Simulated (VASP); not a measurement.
Write the native input for VASP 6.6.1 that does the following.

| Quantity | Value |
| --- | --- |
| Task | single point |
| Functional | PBE |
| Potentials or basis | VASP PAW PBE potentials, release 64 (Mn_pv, Ge_d, F) |
| Cutoff | 520 eV |
| k mesh | 4 × 4 × 4 |
| Occupations | fermi-dirac, width 0.1 eV |
| Spin | no spin polarisation |
| Dipole correction | no |
| Further INCAR settings | ALGO = Normal; EDIFF = 1e-06; NBANDS = 59 |

The structure of MnGeF3 lies in POSCAR:

```
MnGeF3
1.0
    5.3607990000      0.0000000000      0.0000000000
   -2.6803990000      4.6425940000      0.0000000000
   -2.6803990000      1.5475310000      5.1041010000
Mn Ge F
2 2 6
Direct
    0.3638800000      0.6361200000      0.0916400000
    0.6361200000      0.3638800000      0.9083600000
    0.1568700000      0.8431300000      0.4706100000
    0.8431300000      0.1568700000      0.5293900000
    0.5599000000      0.7960000000      0.7221000000
    0.2040000000      0.0418000000      0.7221000000
    0.9582000000      0.4401000000      0.7221000000
    0.4401000000      0.2040000000      0.2779000000
    0.7960000000      0.9582000000      0.2779000000
    0.0418000000      0.5599000000      0.2779000000
```

These files were run (other wordings do the same):

INCAR

```
PREC     = Accurate       # precision mode
ENCUT    = 520            # plane-wave cutoff, eV
EDIFF    = 1E-6           # SCF threshold, eV
ISMEAR   = -1             # smearing method
SIGMA    = 0.1            # smearing width, eV
LREAL    = F              # projectors in reciprocal space
LASPH    = T              # aspherical terms in the spheres
NELM     = 60             # most SCF steps
ALGO     = Normal         # electronic algorithm
ISIF     = 2              # what is computed and relaxed
LWAVE    = F              # write WAVECAR
LCHARG   = F              # write CHGCAR
GGA      = PE             # functional
NBANDS   = 59             # bands
```

KPOINTS

```
Automatic mesh
0
Gamma
  4 4 4
```

Potentials or basis: VASP PAW PBE potentials, release 64 (Mn_pv, Ge_d, F).

The run is started by

```console
$ cat potpaw_PBE.64/Mn_pv/POTCAR potpaw_PBE.64/Ge_d/POTCAR potpaw_PBE.64/F/POTCAR > POTCAR
$ mpirun -np 1 vasp_std > vasp.out
```

Results of the run:

```json
{
  "Pressure": "21.7 GPa",
  "Largest force": "3.038 eV/Å",
  "Band gap on the k mesh": "zero (bands 48 and 49 overlap by 0.05 eV)"
}
```

Caveat: the cell stands under pressure; the run has no spin polarisation; semilocal functionals often make such compounds metallic where correlation or magnetic order opens a gap, which also shifts bond lengths; forces of over 1 eV/Å act on the atoms, so gaps and moduli don't describe the material at rest.

Run time: 2.8 min on 1 thread of Intel(R) Xeon(R) Platinum 8259CL CPU @ 2.50GHz (Skylake/Cascade Lake), with other jobs on the host, peak memory 0.3 GiB.
